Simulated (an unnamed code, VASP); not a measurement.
# IrS: VASP beside the unnamed code

File POSCAR:

```
IrS
1.0
    0.0000000000      2.4605182162      2.5097285805
    2.4605182162      0.0000000000      2.5097285805
    2.4605182162      2.4605182162      0.0000000000
Ir S
1 1
Direct
    0.5000000000      0.5000000000      0.5000000000
    0.0000000000      0.0000000000      0.0000000000
```

Contents of INCAR.step1:

```
ALGO = Normal
EDIFF = 1E-5
ENCUT = 620
GGA = PE
GGA_COMPAT = False
ISMEAR = 0
LASPH = True
LCHARG = False
LREAL = False
LWAVE = True
NBANDS = 18
NELM = 120
PREC = Accurate
SIGMA = 0.05
```

The input INCAR.step2:

```
ALGO = Normal
EDIFF = 1E-6
ENCUT = 620
GGA_COMPAT = False
ISIF = 2
ISMEAR = 0
ISTART = 1
LASPH = True
LCHARG = True
LELF = True
LMIXTAU = True
LREAL = False
LVHAR = True
LWAVE = False
METAGGA = R2SCAN
NBANDS = 18
NELM = 120
PREC = Accurate
SIGMA = 0.05
```

File KPOINTS:

```
k-points
0
Gamma
  12 12 12
```

Input for the unnamed code:

```yaml
crystal:
  lattice:
    - [0.0, 2.4605182162, 2.5097285805]
    - [2.4605182162, 0.0, 2.5097285805]
    - [2.4605182162, 2.4605182162, 0.0]
  atoms:
    - { symbol: Ir, position: [0.5, 0.5, 0.5] }
    - { symbol: S, position: [0.0, 0.0, 0.0] }
basis:
  ecutwfc: 500
  ecutrho_ratio: 4
kpoints:
  mp_grid: { grid: [12, 12, 12] }
hamiltonian:
  xc: r2scan
scf:
  occupations: { method: gaussian, width: 0.05 }
output:
  forces: true
  stress: true
  eigenvalues: true
```

Change from the starting cell: strain e3 = +0.02, atoms carried along.

Alike in both runs: task single point; functional r2SCAN; k mesh 12 × 12 × 12; occupations gaussian, width 0.05 eV; no spin polarisation.

|  | VASP | unnamed code |
| --- | --- | --- |
| version | VASP 6.6.1 | unnamed code |
| potentials or method | VASP PAW PBE potentials, release 64 (Ir_sv_GW, S) | scalar-relativistic, plane waves, PAW |
| plane-wave cutoff (eV) | 620 | 500 |
| valence electrons in the cell | 23 | 23 |

|  | VASP | unnamed code | unnamed code less VASP |
| --- | --- | --- | --- |
| gap on the k mesh at the Fermi level (eV) | none | none | - |
| pressure (GPa) | -4.3 | -3.6 | +0.66 |
| traceless stress, the component that is largest in VASP (GPa) | -2.71 | -2.73 | -0.018 |

VASP's potentials were made for PBE, not for r2SCAN. A gap of «none» marks a metal or a gap that the smearing closes.

Spin-orbit coupling is off throughout.

Run times:

|  | VASP | unnamed code |
| --- | --- | --- |
| wall time | not given | 4.9 s |
| run on | 1 core | 2 threads |
| processor | Intel Xeon 6975P-C (Granite Rapids) | Arm Neoverse V2 |
| launch command | `mpirun -np 1 vasp_std > vasp.out` | `dft run input.yaml --threads 2 --pin off --max-ram 2662MiB --backend cpu --events-out ev --progress --plain --runs-dir out` |

Each run was timed once on a host shared with other jobs, which can slow it. A time includes anything else that the run computed. The unnamed code was a development build. These times show the scale of the cost.
